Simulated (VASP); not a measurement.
A run of VASP 6.6.1 is set up as follows.

INCAR

```
PREC = Accurate
ENCUT = 600
EDIFF = 1E-6
ISMEAR = 0
SIGMA = 0.1
LREAL = False
LASPH = True
NELM = 60
ALGO = Normal
ISIF = 3
LWAVE = False
LCHARG = False
GGA = PS
IBRION = 2
NSW = 100
EDIFFG = -0.005
```

Contents of KPOINTS:

```
Automatic mesh
0
Gamma
  12 12 4
```

File POSCAR:

```
TiO
1.0
    2.8516080131      0.0000000000      0.0000000000
   -1.4258040066      2.4695649810      0.0000000000
    0.0000000000      0.0000000000      5.5675030000
Ti O
2 2
Direct
    0.3513609107      0.6974201945      0.2623449078
    0.5864356228      0.2577735110      0.7413264089
   -0.0080750877      0.0243527728     -0.0198194323
   -0.0170790925     -0.0765522673      0.5204328620
```

Potentials or basis: VASP PAW PBE potentials, release 64 (Ti_sv, O).

Launch:

```sh
$ cat potpaw_PBE.64/Ti_sv/POTCAR potpaw_PBE.64/O/POTCAR > POTCAR
$ mpirun -np 1 vasp_std > vasp.out
```

Task: What does it give for the band gap on the k mesh?

Result: Zero (band 18 reaches 11.84 eV, above the bottom of band 19 at 11.55 eV).

Task: Predict the relaxed volume.

Result: 9.41 Å³/atom.

Task: Estimate the relaxed cell.

Result: a = 2.821 Å, b = 2.821 Å, c = 5.462 Å, α = 90.00°, β = 90.00°, γ = 120.00°.

Forces in eV/Å, atoms in the order of the input:
```
Ti   0.001  0.000  0.001
Ti  -0.002  0.001  0.000
O    0.002  0.001 -0.001
O   -0.001 -0.001  0.000
```

Caveat: the PAW data sets were made with another functional, which shifts forces and pressure a little; semilocal functionals often make such compounds metallic where correlation or magnetic order opens a gap, which also shifts bond lengths.

The PBEsol cell relaxation behind this (4 atoms in its input) took 18 min (wall time) on one MPI rank of Intel Xeon 6975P-C (Granite Rapids). The host was shared with other jobs.
